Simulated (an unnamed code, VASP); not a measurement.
**Gd: VASP beside the unnamed code**

File INCAR:

```
SYSTEM = Gd
  PREC = Accurate
  ENCUT = 520
  EDIFF = 1E-6
  ISMEAR = -1
  SIGMA = 0.05
  LREAL = .False.
  LASPH = .True.
  NELM = 150
  ALGO = Normal
  ISIF = 2
  LWAVE = .False.
  LCHARG = .True.
  ISPIN = 2
  MAGMOM = 7 7
  LORBIT = 11
  LMAXMIX = 6
  GGA = PE
  LELF = .True.
  LVHAR = .True.
  NBANDS = 29
```

KPOINTS

```
Automatic mesh
0
Gamma
  12 12 6
  0 0 0
```

Contents of POSCAR:

```
Gd
1.0
    1.8236882691     -3.1587207391      0.0000000000
    1.8236882690      3.1587207392      0.0000000000
    0.0000000000      0.0000000000      5.8375174332
Gd
2
Direct
    0.6666666670      0.3333333330      0.2500000000
    0.3333333330      0.6666666670      0.7500000000
```

Input for the unnamed code:

```yaml
crystal:
  lattice:
    - [1.8236882691, -3.1587207391, 0.0]
    - [1.823688269, 3.1587207392, 0.0]
    - [0.0, 0.0, 5.8375174332]
  atoms:
    - { symbol: Gd, position: [0.666666667, 0.333333333, 0.25], spin: 7.0 }
    - { symbol: Gd, position: [0.333333333, 0.666666667, 0.75], spin: 7.0 }
magnetization:
  spin_polarized: true
kpoints:
  mp_grid: { grid: [12, 12, 6] }
scf:
  occupations: { method: fermi_dirac, width: 0.05 }
hamiltonian:
  xc: pbe
  pseudopotentials: { kind: paw }
output:
  forces: true
  stress: true
  eigenvalues: true
```

Alike in both runs: task single point; functional PBE; k mesh 12 × 12 × 6; occupations fermi-dirac, width 0.05 eV; collinear spin.

|  | VASP | unnamed code |
| --- | --- | --- |
| version | VASP 6.6.1 | unnamed code |
| potentials or method | VASP PAW PBE potentials, release 64 (Gd) | PAW with the unnamed code's default frozen-core files, scalar-relativistic |
| plane-wave cutoff (eV) | 520 | 420 |
| valence electrons in the cell | 36 | 36 |

The unnamed code gave:

```
pressure (GPa)                                                : 0.0
net moment per atom (μB)                                      : 7.66
size of the moment on the site where the two differ most (μB) : 7.37
```

Question: What did VASP give for the same quantities?

Answer: Pressure (GPa): 0.0; net moment per atom (μB): 7.66; size of the moment on the site where the two differ most (μB): 7.00.

Site moments also hang on the region over which each program counts them.

Spin-orbit coupling is off throughout.

Cost of the runs:

|  | VASP | unnamed code |
| --- | --- | --- |
| wall time | not given | 7.5 s |
| run on | 1 core | 2 threads |
| processor | Intel Xeon 6975P-C (Granite Rapids) | Intel Xeon 6975P-C (Granite Rapids) |
| launch command | `mpirun -np 1 vasp_std > vasp.out` | `dft run input.yaml --threads 2 --pin off --max-ram 6144MiB --backend cpu --events-out ev --progress --plain --runs-dir out` |

Each run was timed once on a host shared with other jobs, which can slow it. A run may also have computed things that aren't shown. The unnamed code was a development build. These times show the scale of the cost.
